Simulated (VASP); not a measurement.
Write the native input for VASP 6.6.1 that does the following.

```
Task                   : single point
Functional             : PBE
Potentials or basis    : VASP PAW PBE potentials, release 64 (La, B)
Cutoff                 : 500 eV
k mesh                 : 4 × 4 × 4, shifted
Occupations            : fermi-dirac, width 0.1 eV
Spin                   : no spin polarisation
Dipole correction      : no
Further INCAR settings : ALGO = Normal; EDIFF = 1e-06; NBANDS = 24
```

The structure of LaB6 lies in POSCAR:

```
LaB6
1.0
    4.1754334800      0.0162412800     -0.0279261700
    0.0162412800      4.1754705900     -0.0214627700
   -0.0279261700     -0.0214627700      4.1437012900
La B
1 6
Direct
    0.0066750000      0.9958870000      0.9987350000
    0.2028310000      0.5028950000      0.4962190000
    0.4984010000      0.2036530000      0.5034730000
    0.8082060000      0.4884070000      0.4984380000
    0.5048660000      0.8105750000      0.4950880000
    0.5008880000      0.5029300000      0.2010900000
    0.4946300000      0.4959730000      0.7939570000
```

These files were run (other wordings do the same):

INCAR

```
  PREC = Accurate
  ENCUT = 500
  EDIFF = 1E-6
  ISMEAR = -1
  SIGMA = 0.1
  LREAL = False
  LASPH = True
  NELM = 200
  ALGO = Normal
  ISIF = 2
  LWAVE = False
  LCHARG = True
  GGA = PE
  LELF = True
  LVHAR = True
  NBANDS = 24
  GGA_COMPAT = False
  LMAXMIX = 6
```

KPOINTS

```
Automatic mesh
0
Gamma
  4 4 4
  0.5 0 0.5
```

Potentials or basis: VASP PAW PBE potentials, release 64 (La, B).

Run with:

```sh
$ cat potpaw_PBE.64/La/POTCAR potpaw_PBE.64/B/POTCAR > POTCAR
$ mpirun -np 1 vasp_std > vasp.out
```

Results of the run:

| Item | Value |
| --- | --- |
| Pressure | -0.9 GPa |
| Largest force | 1.554 eV/Å |
| Band gap on the k mesh | zero (an odd number of electrons rules out a gap without spin polarisation) |

Caveat: the k points lie up to 0.38 Å⁻¹ apart, too coarse for converged energies and pressures of a metal; spin-orbit coupling is left out, which moves the levels of the heavy elements; an odd number of electrons without spin polarisation forces a metal; a magnetic or distorted state may lie lower.

Wall time 60 s on 1 thread of AMD EPYC 7R43 64-Core Processor (Zen 3) (shared host), peak memory 0.17 GiB.
